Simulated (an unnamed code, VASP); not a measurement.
**Two plane-wave programs on WS2**

```
W S
1.0
     3.14851    0.00000    0.00000
    -1.57425    2.72669    0.00000
     0.00000    0.00000   30.83257
W S
1 2
Direct
  0.33333 0.66667 0.29190
  0.66667 0.33333 0.34283
  0.66667 0.33333 0.24097
```

Change from the starting cell: hydrostatic strain -1.0%.

Alike in both runs: task single point; functional r2SCAN; k mesh 12 × 12 × 1; no spin polarisation.

|  | VASP | unnamed code |
| --- | --- | --- |
| version | VASP 6.6.1 | unnamed code |
| potentials or method | VASP PAW PBE potentials, release 64 (W_sv, S) | plane waves, PAW |
| plane-wave cutoff (eV) | 520 | 500 |
| occupations | gaussian, width 0.01 eV | fixed |
| valence electrons in the cell | 26 | 26 |

```tsv
	VASP	unnamed code	unnamed code less VASP
gap on the k mesh at the Fermi level (eV)	2.08	2.07	-0.004
rms of the force components (eV/Å)	0.011	0.000	-0.0108
```

VASP's potentials were made for PBE, not for r2SCAN. Atom by atom the forces differ by 0.011 eV/Å (rms over components). The unnamed code's warnings: xc potential rough in thin density.

Neither program's run includes spin-orbit coupling.

Run times:

- unnamed code: 9.5 s of wall time on 2 threads of an AMD EPYC 7R13 (Zen 3), started by `dft run input.yaml --threads 2 --pin off --max-ram 20275MiB --backend cpu --events-out ev --progress --plain --runs-dir out`.

Each time is that of a single run on a host shared with other jobs, which can slow it. A time includes anything else that the run computed. The unnamed code was a development build.
